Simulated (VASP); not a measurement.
# Cs in VASP: a series of runs

Runs on Cs. Level: PBE. Tasks: electric field gradients.

Program: VASP 6.6.1. These are calculated values, not measurements. Logs are shortened: lines on timing, memory, paths and dates and some standing lists are left out, and cuts for length are marked.

**1. The cell of the first run**

Symmetry: Pm-3m, No. 221, cubic system. The conventional cell has a = 5.021 Å, b = 5.021 Å, c = 5.021 Å, α = 90.00°, β = 90.00°, γ = 90.00°.

This isn't the form of Cs at room conditions, which is bcc.

**2. Electric field gradients, PBE**

INCAR reads:

```
ALGO = Normal
EDIFF = 1E-8
ENCUT = 520
GGA = PE
ISIF = 2
ISMEAR = -1
LASPH = T
LCHARG = F
LEFG = T
LREAL = F
LWAVE = F
NBANDS = 10
NELM = 100
PREC = Accurate
SIGMA = 0.05
```

KPOINTS reads:

```
k-points
0
Gamma
  6 6 6
```

POSCAR reads:

```
Cs
1.0
    5.0212038749      0.0000000000      0.0000000000
    0.0000000000      5.0212038749      0.0000000000
    0.0000000000      0.0000000000      5.0212038749
Cs
1
Direct
    0.0000000000      0.0000000000      0.0000000000
```

Potentials or basis: VASP PAW PBE potentials, release 64 (Cs_sv).

Started as:

```console
cat potpaw_PBE.64/Cs_sv/POTCAR > POTCAR
mpirun -np 1 vasp_std > vasp.out
```

OUTCAR:

```text
EDIFF = 1E-8
   ENCUT = 520
   GGA = PE
   ISIF = 2
   ISMEAR = -1
   LASPH = T
   LREAL = F
   NELM = 100
   PREC = Accurate

 ion  position               nearest neighbor table
   1  0.000  0.000  0.000-

  LATTYP: Found a simple cubic cell.
 ALAT       =     5.0212038749

  Lattice vectors:

 A1 = (   5.0212038749,   0.0000000000,   0.0000000000)
 A2 = (   0.0000000000,   5.0212038749,   0.0000000000)
 A3 = (   0.0000000000,   0.0000000000,   5.0212038749)

Analysis of symmetry for initial positions (statically):
=====================================================================
 Subroutine PRICEL returns:
 Original cell was already a primitive cell.

 Routine SETGRP: Setting up the symmetry group for a
 simple cubic supercell.

 Subroutine GETGRP returns: Found 48 space group operations
 (whereof 48 operations were pure point group operations)
 out of a pool of 48 trial point group operations.

The static configuration has the point symmetry O_h .

Analysis of symmetry for dynamics (positions and initial velocities):
=====================================================================
 Subroutine PRICEL returns:
 Original cell was already a primitive cell.

 Routine SETGRP: Setting up the symmetry group for a
 simple cubic supercell.

 Subroutine GETGRP returns: Found 48 space group operations
 (whereof 48 operations were pure point group operations)
 out of a pool of 48 trial point group operations.

The dynamic configuration has the point symmetry O_h .

 Subroutine INISYM returns: Found 48 space group operations
 (whereof 48 operations are pure point group operations),
 and found     1 'primitive' translations

----------------------------------------------------------------------------------------

                                     Primitive cell

  volume of cell :     126.5970

  direct lattice vectors                    reciprocal lattice vectors
     5.021203875  0.000000000  0.000000000     0.199155427  0.000000000  0.000000000
     0.000000000  5.021203875  0.000000000     0.000000000  0.199155427  0.000000000
     0.000000000  0.000000000  5.021203875     0.000000000  0.000000000  0.199155427

  length of vectors
     5.021203875  5.021203875  5.021203875     0.199155427  0.199155427  0.199155427

  position of ions in fractional coordinates (direct lattice)
     0.000000000  0.000000000  0.000000000

  ion indices of the primitive-cell ions
   primitive index   ion index
                 1           1

----------------------------------------------------------------------------------------

 KPOINTS: k-points

Automatic generation of k-mesh.
 Grid dimensions read from file:
 generate k-points for:    6    6    6

 Generating k-lattice:

  Cartesian coordinates                     Fractional coordinates (reciprocal lattice)
     0.033192571  0.000000000  0.000000000     0.166666667  0.000000000  0.000000000
     0.000000000  0.033192571  0.000000000     0.000000000  0.166666667  0.000000000
     0.000000000  0.000000000  0.033192571     0.000000000  0.000000000  0.166666667

  Length of vectors
     0.033192571  0.033192571  0.033192571

  Shift w.r.t. Gamma in fractional coordinates (k-lattice)
     0.000000000  0.000000000  0.000000000

 Subroutine IBZKPT returns following result:
 ===========================================

 Found     20 irreducible k-points:

 Following reciprocal coordinates:
            Coordinates               Weight
  0.000000  0.000000  0.000000      1.000000
  0.166667  0.000000  0.000000      6.000000
  0.333333  0.000000  0.000000      6.000000
  0.500000  0.000000  0.000000      3.000000
  0.166667  0.166667  0.000000     12.000000
  0.333333  0.166667  0.000000     24.000000
[... 12 lines left out ...]
  0.500000  0.500000  0.333333      6.000000
  0.500000  0.500000  0.500000      1.000000
   k-points           NKPTS =     20   k-points in BZ     NKDIM =     20   number of bands    NBANDS=     10
   number of dos      NEDOS =    301   number of ions     NIONS =      1
   total plane-waves  NPLWV =  64000
   dimension x,y,z NGX =    40 NGY =   40 NGZ =   40
   dimension x,y,z NGXF=    80 NGYF=   80 NGZF=   80
   ions per type =               1
   NGX,Y,Z   is equivalent  to a cutoff of  13.24, 13.24, 13.24 a.u.
   NGXF,Y,Z  is equivalent  to a cutoff of  26.49, 26.49, 26.49 a.u.
 SYSTEM =  unknown system
   PREC   = accura    normal or accurate (medium, high low for compatibility)
   ISTART =      0    job   : 0-new  1-cont  2-samecut
   ICHARG =      2    charge: 1-file 2-atom 10-const
   ISPIN  =      1    spin polarized calculation?
   LNONCOLLINEAR =      F non collinear calculations
   LSORBIT =      F    spin-orbit coupling
   LASPH  =      T    aspherical Exc in radial PAW
   ENCUT  =  520.0 eV  38.22 Ry    6.18 a.u.   9.34  9.34  9.34*2*pi/ulx,y,z
   NELM   =    100;   NELMIN=  2; NELMDL= -5     # of ELM steps
   EDIFF  = 0.1E-07   stopping-criterion for ELM
   LREAL  =      F    real-space projection
   EDIFFG = 0.1E-06   stopping-criterion for IOM
   NSW    =      0    number of steps for IOM
   IBRION =     -1    ionic relax: 0-MD 1-quasi-New 2-CG
   NFREE  =      0    steps in history (QN), initial steepest desc. (CG)
   ISIF   =      2    stress and relaxation
   ISYM   =      2    0-nonsym 1-usesym 2-fastsym
   POTIM  = 0.5000    time-step for ionic-motion
   TEBEG  =    0.0;   TEEND  =   0.0 temperature during run
   PSTRESS=    0.0 pullay stress
   NELECT =       9.0000    total number of electrons
   NUPDOWN=      -1.0000    fix difference up-down
   EMIN   =  10.00;   EMAX   =-10.00  energy-range for DOS
   EFERMI =   0.00;   METHOD = LEGACY
   ISMEAR =    -1;   SIGMA  =   0.05  broadening in eV -4-tet -1-fermi 0-gaus
   EFERMI_NEDOS =   21; number of points for ismear=-14 and -15
   IALGO  =     38    algorithm
   IMIX   =      4    mixing-type and parameters
     AMIX     =   0.40;   BMIX     =  1.00
     AMIX_MAG =   1.60;   BMIX_MAG =  1.00
  volume/ion in A,a.u.               =     126.60       854.32
  Fermi-wavevector in a.u.,A,eV,Ry     =   0.678184  1.281583  6.257784  0.459934
  Thomas-Fermi vector in A             =   1.756013
   LORBIT       =      0    0 simple, 1 ext, 2 COOP (PROOUT), +10 PAW based schemes
   GGA     = PE    functional components
[... 5 lines left out ...]
 non-spin polarized calculation
  energy-cutoff  :      520.00
  volume of cell :      126.60
 maximum number of plane-waves:      3448
 NGX is ok and might be reduce to    40
   NGX = 19   NGY = 19   NGZ = 19

 number of electron       8.9999999 magnetization

 Free energy of the ion-electron system (eV)
  ---------------------------------------------------
  ext. energy  EPLUGINS =         0.00000000
  ---------------------------------------------------
  free energy    TOTEN  =        -0.76128414 eV

  energy without entropy =       -0.74861361  energy(sigma->0) =       -0.75494888

 E-fermi :   0.2902     XC(G=0):  -5.1597

 val. band max:        0.1659679621   @ k =   0.3333   0.3333   0.0000
 cond. band min:       0.3050627068   @ k =   0.5000   0.1667   0.0000
 fundamental gap:      0.1390947447
 Fermi energy:         0.2901682089

 k-point     1 :       0.0000    0.0000    0.0000
  band No.  band energies     occupation
      1     -23.8020      2.00000
      2     -10.5346      2.00000
      3     -10.5346      2.00000
      4     -10.5346      2.00000
      5      -1.3326      2.00000
      6       1.6033      0.00000
      7       1.6033      0.00000
      8       4.4723      0.00000
      9       4.4723      0.00000
     10       4.4723      0.00000

 k-point     2 :       0.1667    0.0000    0.0000
  band No.  band energies     occupation
      1     -23.8005      2.00000
      2     -10.5753      2.00000
      3     -10.5312      2.00000
      4     -10.5312      2.00000
      5      -1.1148      2.00000
      6       1.6335      0.00000
      7       1.6909      0.00000
      8       3.8749      0.00000
      9       3.8749      0.00000
     10       4.4274      0.00000

 k-point     3 :       0.3333    0.0000    0.0000
  band No.  band energies     occupation
      1     -23.7973      2.00000
      2     -10.6546      2.00000
      3     -10.5242      2.00000
      4     -10.5242      2.00000
      5      -0.5364      2.00000
      6       1.2737      0.00000
      7       1.8947      0.00000
      8       3.2993      0.00000
      9       3.2993      0.00000
     10       4.4145      0.00000

 k-point     4 :       0.5000    0.0000    0.0000
  band No.  band energies     occupation
      1     -23.7957      2.00000
      2     -10.6933      2.00000
      3     -10.5208      2.00000
      4     -10.5208      2.00000
      5       0.0505      1.98358
      6       0.6645      0.00112
      7       2.0172      0.00000
      8       3.0926      0.00000
      9       3.0926      0.00000
     10       4.6276      0.00000

 k-point     5 :       0.1667    0.1667    0.0000
  band No.  band energies     occupation
      1     -23.7989      2.00000
      2     -10.5731      2.00000
      3     -10.5698      2.00000
      4     -10.5277      2.00000
      5      -0.9008      2.00000
      6       1.7161      0.00000
      7       1.7572      0.00000
      8       3.1955      0.00000
      9       3.8047      0.00000
     10       4.1434      0.00000

 k-point     6 :       0.3333    0.1667    0.0000
  band No.  band energies     occupation
      1     -23.7957      2.00000
      2     -10.6500      2.00000
      3     -10.5636      2.00000
      4     -10.5209      2.00000
      5      -0.3327      1.99999
      6       1.3445      0.00000
      7       1.9828      0.00000
      8       2.8584      0.00000
      9       3.3647      0.00000
     10       4.1403      0.00000
[... 131 lines left out ...]
 k-point    17 :       0.3333    0.3333    0.3333
  band No.  band energies     occupation
      1     -23.7879      2.00000
      2     -10.6299      2.00000
      3     -10.6258      2.00000
      4     -10.6258      2.00000
      5       0.6879      0.00070
      6       1.7427      0.00000
      7       1.7427      0.00000
      8       2.6101      0.00000
      9       3.1883      0.00000
     10       3.1883      0.00000

 k-point    18 :       0.5000    0.3333    0.3333
  band No.  band energies     occupation
      1     -23.7864      2.00000
      2     -10.6636      2.00000
      3     -10.6239      2.00000
      4     -10.6213      2.00000
      5       0.9693      0.00000
      6       1.4855      0.00000
      7       1.6216      0.00000
      8       2.8553      0.00000
      9       3.1619      0.00000
     10       3.7809      0.00000

 k-point    19 :       0.5000    0.5000    0.3333
  band No.  band energies     occupation
      1     -23.7849      2.00000
      2     -10.6587      2.00000
      3     -10.6587      2.00000
      4     -10.6182      2.00000
      5       1.0825      0.00000
      6       1.5064      0.00000
      7       1.5064      0.00000
      8       2.9045      0.00000
      9       3.7634      0.00000
     10       3.9243      0.00000

 k-point    20 :       0.5000    0.5000    0.5000
  band No.  band energies     occupation
      1     -23.7833      2.00000
      2     -10.6540      2.00000
      3     -10.6540      2.00000
      4     -10.6540      2.00000
      5       1.3398      0.00000
      6       1.3398      0.00000
      7       1.3398      0.00000
      8       3.2084      0.00000
      9       4.0328      0.00000
     10       4.0328      0.00000

------------------------ aborting loop because EDIFF is reached ----------------------------------------

  FORCE on cell =-STRESS in cart. coord.  units (eV):
  Direction    XX          YY          ZZ          XY          YZ          ZX
  --------------------------------------------------------------------------------------
  -------------------------------------------------------------------------------------
  Total        0.0039666      0.0039666      0.0039666      0.0000000      0.0000000      0.0000000
  in kB        0.0501997      0.0501997      0.0501997      0.0000000      0.0000000      0.0000000
  external PRESSURE =       0.0501997 kB  Pullay stress =       0.0000000 kB

 VOLUME and BASIS-vectors are now :
 -----------------------------------------------------------------------------
  energy-cutoff  :      520.00
  volume of cell :      126.60
      direct lattice vectors                 reciprocal lattice vectors
     5.021203875  0.000000000  0.000000000     0.199155427  0.000000000  0.000000000
     0.000000000  5.021203875  0.000000000     0.000000000  0.199155427  0.000000000
     0.000000000  0.000000000  5.021203875     0.000000000  0.000000000  0.199155427

 POSITION                                       TOTAL-FORCE (eV/Angst)
 -----------------------------------------------------------------------------------
      0.00000      0.00000      0.00000         0.000000      0.000000      0.000000
 -----------------------------------------------------------------------------------
    total drift:                                0.000000     -0.000000     -0.000000

  FREE ENERGIE OF THE ION-ELECTRON SYSTEM (eV)
  ---------------------------------------------------
  free  energy   TOTEN  =        -0.7612841423 eV

  energy  without entropy=       -0.7486136138  energy(sigma->0) =       -0.75494888

 Electric field gradients (V/A^2)
---------------------------------------------------------------------
 ion       V_xx      V_yy      V_zz      V_xy      V_xz      V_yz
---------------------------------------------------------------------
   1       0.000     0.000     0.000    -0.000     0.000     0.000
---------------------------------------------------------------------

 Electric field gradients after diagonalization (V/A^2)
 (convention: |V_zz| > |V_xx| > |V_yy|)
----------------------------------------------------------------------
 ion       V_xx      V_yy      V_zz     asymmetry (V_yy - V_xx)/ V_zz
----------------------------------------------------------------------
   1       0.000     0.000     0.000      -0.051
----------------------------------------------------------------------

           NMR quadrupolar parameters

 Cq : quadrupolar parameter    Cq=e*Q*V_zz/h
 eta: asymmetry parameters     (V_yy - V_xx)/ V_zz
 Q  : nuclear electric quadrupole moment in mb (millibarn)
----------------------------------------------------------------------
 ion       Cq(MHz)       eta       Q (mb)
----------------------------------------------------------------------
   1       0.000      -0.051       1.000
----------------------------------------------------------------------
```

It took 21 s on 1 thread of Intel Xeon 8259CL, shared host; peak memory 0.23 GiB.

Results:

```
Free energy                             : -0.7613 eV
Pressure                                : 0.0 GPa
Band gap on the k mesh                  : zero (an odd number of electrons rules out a gap without spin polarisation)
Largest electric field gradient by atom : zero within the noise of the run
```

Levels at points of the mesh, in eV from the Fermi level:
```csv
k point,band 2,band 3,band 4,band 5,band 6,band 7
"(0.00, 0.00, 0.00)",-10.82,-10.82,-10.82,-1.62,1.31,1.31
"(0.50, 0.00, 0.00)",-10.98,-10.81,-10.81,-0.24,0.37,1.73
"(0.50, 0.50, 0.00)",-10.96,-10.96,-10.80,0.32,1.12,1.93
"(0.50, 0.50, 0.50)",-10.94,-10.94,-10.94,1.05,1.05,1.05
```

Caveat: spin-orbit coupling is left out, which moves the levels of the heavy elements.

**3. Electric field gradients, PBE (x and y stretched by -1 %, z held)**

INCAR reads:

```
ALGO = Normal ; EDIFF = 1E-8
ENCUT = 520 ; GGA = PE
ISIF = 2 ; ISMEAR = -1
LASPH = T ; LCHARG = F
LEFG = T ; LREAL = F
LWAVE = F ; NBANDS = 10
NELM = 60 ; PREC = Accurate
SIGMA = 0.05
```

KPOINTS reads:

```
k-points
0
Gamma
  11 11 11
```

POSCAR reads:

```
Cs
1.0
    4.9709918362      0.0000000000      0.0000000000
    0.0000000000      4.9709918362      0.0000000000
    0.0000000000      0.0000000000      5.0212038749
Cs
1
Direct
    0.0000000000      0.0000000000      0.0000000000
```

Potentials or basis: VASP PAW PBE potentials, release 64 (Cs_sv).

Started as:

```console
cat potpaw_PBE.64/Cs_sv/POTCAR > POTCAR
mpirun -np 1 vasp_std > vasp.out
```

OUTCAR:

```text
EDIFF = 1E-8
   ENCUT = 520
   GGA = PE
   ISIF = 2
   ISMEAR = -1
   LASPH = T
   LREAL = F
   NELM = 60
   PREC = Accurate

 ion  position               nearest neighbor table
   1  0.000  0.000  0.000-

  LATTYP: Found a simple tetragonal cell.
 ALAT       =     4.9709918362
 C/A-ratio  =     1.0101010101

  Lattice vectors:

 A1 = (   4.9709918362,   0.0000000000,   0.0000000000)
 A2 = (   0.0000000000,   4.9709918362,   0.0000000000)
 A3 = (   0.0000000000,   0.0000000000,   5.0212038749)

Analysis of symmetry for initial positions (statically):
=====================================================================
 Subroutine PRICEL returns:
 Original cell was already a primitive cell.

 Routine SETGRP: Setting up the symmetry group for a
 simple tetragonal supercell.

 Subroutine GETGRP returns: Found 16 space group operations
[... 493 lines left out ...]

 VOLUME and BASIS-vectors are now :
 -----------------------------------------------------------------------------
  energy-cutoff  :      520.00
  volume of cell :      124.08
      direct lattice vectors                 reciprocal lattice vectors
     4.970991836  0.000000000  0.000000000     0.201167098  0.000000000  0.000000000
     0.000000000  4.970991836  0.000000000     0.000000000  0.201167098  0.000000000
     0.000000000  0.000000000  5.021203875     0.000000000  0.000000000  0.199155427

 POSITION                                       TOTAL-FORCE (eV/Angst)
 -----------------------------------------------------------------------------------
      0.00000      0.00000      0.00000         0.000000      0.000000      0.000000
 -----------------------------------------------------------------------------------
    total drift:                               -0.000000     -0.000000     -0.000000

  FREE ENERGIE OF THE ION-ELECTRON SYSTEM (eV)
  ---------------------------------------------------
  free  energy   TOTEN  =        -0.7620014514 eV

  energy  without entropy=       -0.7525224025  energy(sigma->0) =       -0.75726193

 Electric field gradients (V/A^2)
---------------------------------------------------------------------
 ion       V_xx      V_yy      V_zz      V_xy      V_xz      V_yz
---------------------------------------------------------------------
   1       0.416     0.416    -0.832     0.000    -0.000    -0.000
---------------------------------------------------------------------

 Electric field gradients after diagonalization (V/A^2)
 (convention: |V_zz| > |V_xx| > |V_yy|)
----------------------------------------------------------------------
 ion       V_xx      V_yy      V_zz     asymmetry (V_yy - V_xx)/ V_zz
----------------------------------------------------------------------
   1       0.416     0.416    -0.832       0.000
----------------------------------------------------------------------

           NMR quadrupolar parameters

 Cq : quadrupolar parameter    Cq=e*Q*V_zz/h
 eta: asymmetry parameters     (V_yy - V_xx)/ V_zz
 Q  : nuclear electric quadrupole moment in mb (millibarn)
----------------------------------------------------------------------
 ion       Cq(MHz)       eta       Q (mb)
----------------------------------------------------------------------
   1      -0.002       0.000       1.000
----------------------------------------------------------------------
```

stdout:

```text
POSCAR found type information on POSCAR Cs
 POSCAR found :  1 types and       1 ions
 scaLAPACK will be used
 LDA part: xc-table for (Slater+PW92), standard interpolation
 POSCAR, INCAR and KPOINTS ok, starting setup
 FFT: planning ... GRIDC
 FFT: planning ... GRID_SOFT
 FFT: planning ... GRID
 WAVECAR not read
 entering main loop
ion   1
```

Wall time 2.4 min (1 thread of Intel Xeon 8259CL, shared host); peak memory 0.33 GiB.

What came out:

| Item | Value |
| --- | --- |
| Free energy | -0.7620 eV |
| Pressure | 0.1 GPa |
| Band gap on the k mesh | zero (an odd number of electrons rules out a gap without spin polarisation) |
| Largest electric field gradient by atom | Cs -0.8 V/Å² |

Electric field gradients, principal values (V/Å²):
```
atom  least  middle  greatest (by size)
1 Cs  0.416   0.416              -0.832
```

Caveat: the cell differs from its parent crystal (x and y stretched by -1 %, z held); without QUAD_EFG the Cq values of the log hold for a quadrupole moment of 1 mb, not for the nuclei; spin-orbit coupling is left out, which moves the levels of the heavy elements.
